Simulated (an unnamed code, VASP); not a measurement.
WS2: VASP beside the unnamed code

```
W S
1.0
     1.57900    0.91164    6.16333
    -1.57900    0.91164    6.16333
     0.00000   -1.82327    6.16333
W S
1 2
Direct
  0.00000 0.00000 0.00000
  0.24970 0.24970 0.24970
  0.41900 0.41900 0.41900
```

Alike in both runs: task single point; functional LDA; k mesh 11 × 11 × 11; no spin polarisation.

```csv
,VASP,unnamed code
version,VASP 6.6.1,unnamed code
potentials or method,"VASP PAW LDA potentials, release 64 (W_sv, S), cutoff 500 eV","plane waves, PAW"
occupations,"methfessel-paxton of order 1, width 0.025 eV","cold, width 0.025 eV"
valence electrons in the cell,26,26
```

```tsv
	VASP	unnamed code	unnamed code less VASP
pressure (GPa)	-3.3	-3.7	-0.38
traceless stress, the component that is largest in VASP (GPa)	0.34	0.32	-0.018
```

LDA's correlation is that of Perdew and Zunger in VASP and of Perdew and Wang (1992) in the unnamed code.

Spin-orbit coupling is off throughout.
